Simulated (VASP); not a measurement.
## SiC: single point with LDA

SiC:

```xyz
4
Lattice="3.0760 0.0000 0.0000 -1.5380 2.6639 0.0000 0.0000 0.0000 5.0480" Properties=species:S:1:pos:R:3 pbc="T T T"
Si    0.0000    1.7759   -0.0600
Si    1.5380    0.8880    2.5840
C     0.0000    1.7759    1.9572
C     1.5380    0.8880    4.4538
```

| Item | Value |
| --- | --- |
| Program | VASP 6.6.1 |
| Task | single point |
| Functional | LDA |
| Potentials or basis | VASP PAW LDA potentials, release 64 (Si, C) |
| Cutoff | 600 eV |
| k mesh | 12 × 12 × 6 |
| Occupations | gaussian, width 0.05 eV |
| Spin | non-collinear spin, zero start, spin-orbit coupling |
| Starting moments | [[0.0, 0.0, 0.0], [0.0, 0.0, 0.0], [0.0, 0.0, 0.0], [0.0, 0.0, 0.0]] μB |

```
Pressure                                              : -3.1 GPa
Largest force                                         : 2.440 eV/Å
Net moment                                            : 0.00 μB per cell
Valence electrons inside the program's atomic spheres : Si 1.68, 1.71; C 2.50, 2.58
```

Forces on the atoms (eV/Å):
```
Si   0.000  0.000  2.440
Si   0.000  0.000 -1.330
C    0.000  0.000 -0.759
C    0.000  0.000 -0.351
```

Stress tensor (GPa, compression positive):
```
-2.07  0.00  0.00
 0.00 -2.07  0.00
 0.00  0.00 -5.06
```

Moments on the atoms (μB; x, y, z):
```
Si  0.00 0.00 0.00
Si  0.00 0.00 0.00
C   0.00 0.00 0.00
C   0.00 0.00 0.00
```

Wall time 13 min on 1 thread of Oxide Virtual Turin-like Processor, on a shared host, peak memory 0.47 GiB.

Caveat: the cell stands under tension; forces of over 1 eV/Å act on the atoms, so gaps and moduli don't describe the material at rest.
